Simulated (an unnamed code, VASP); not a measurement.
**SiO2: VASP beside the unnamed code**

```xyz
24
Lattice="-6.4790 6.4790 2.5680 6.4790 -6.4790 2.5680 6.4790 6.4790 -2.5680" Properties=species:S:1:pos:R:3 pbc="T T T"
Si    2.5892    2.5892    3.7437
Si   -2.5892    2.5892    1.3923
Si    2.0006    0.0000    2.5680
Si    3.8899    3.8899    1.1757
Si    6.4790    4.4784    0.0000
Si    0.0000    2.0006    2.5680
Si    4.4784    6.4790    0.0000
Si    2.5892   -2.5892    1.3923
O     5.4497    5.4497   -0.8587
O     7.4533    3.5953   -0.9732
O     3.0310    3.0310    0.0948
O     1.0293    1.0293    1.7093
O     3.4480   -3.4480    2.4732
O     2.8837   -0.9742    1.5948
O    -0.9742    2.8837    1.5948
O     3.4480    3.4480    2.6627
O     5.5048    3.5953    0.9732
O     0.9742    2.8837    3.5412
O     1.0293   -1.0293    3.4266
O    -1.0293    1.0293    3.4266
O    -3.4480    3.4480    2.4732
O     2.8837    0.9742    3.5412
O     3.5953    5.5048    0.9732
O     3.5953    7.4533   -0.9732
```

Alike in both runs: task electric field gradients; functional PBE; k mesh 4 × 4 × 4; occupations fermi-dirac, width 0.02 eV; no spin polarisation.

|  | VASP | unnamed code |
| --- | --- | --- |
| version | VASP 6.6.1 | unnamed code |
| potentials or method | VASP PAW PBE potentials, release 64 (Si, O) | plane-wave PAW, scalar-relativistic |
| plane-wave cutoff (eV) | 520 | 420 |
| valence electrons in the cell | 128 | 128 |

VASP gave:

| Property | Result |
| --- | --- |
| gap on the k mesh at the Fermi level (eV) | 5.68 |
| pressure (GPa) | 0.1 |
| traceless stress, the component that is largest in VASP (GPa) | 0.02 |
| rms of the force components (eV/Å) | 0.015 |
| size of Vzz on the site where it differs most (V/Å²) | 99.0 |

Problem. What did the unnamed code give for the same quantities?

Solution. gap on the k mesh at the Fermi level (eV): 5.69; pressure (GPa): -0.1; traceless stress, the component that is largest in VASP (GPa): 0.10; rms of the force components (eV/Å): 0.023; size of Vzz on the site where it differs most (V/Å²): 106.7.

Atom by atom the forces differ by 0.021 eV/Å (rms over components).

Run times:

|  | VASP | unnamed code |
| --- | --- | --- |
| wall time | not given | 34 s |
| run on | 1 core | 1 thread |
| processor | Intel Xeon 8259CL | AMD EPYC 9R14 (Zen 4) |
| launch command | `mpirun -np 1 vasp_std > vasp.out` | `dft run input.yaml --threads 1 --pin off --max-ram 3072MiB --backend cpu --events-out ev --progress --plain --runs-dir out` |

Each time is that of a single run on a host shared with other jobs, which can slow it. A run may also have computed things that aren't shown. The unnamed code was a development build. These times show the scale of the cost.
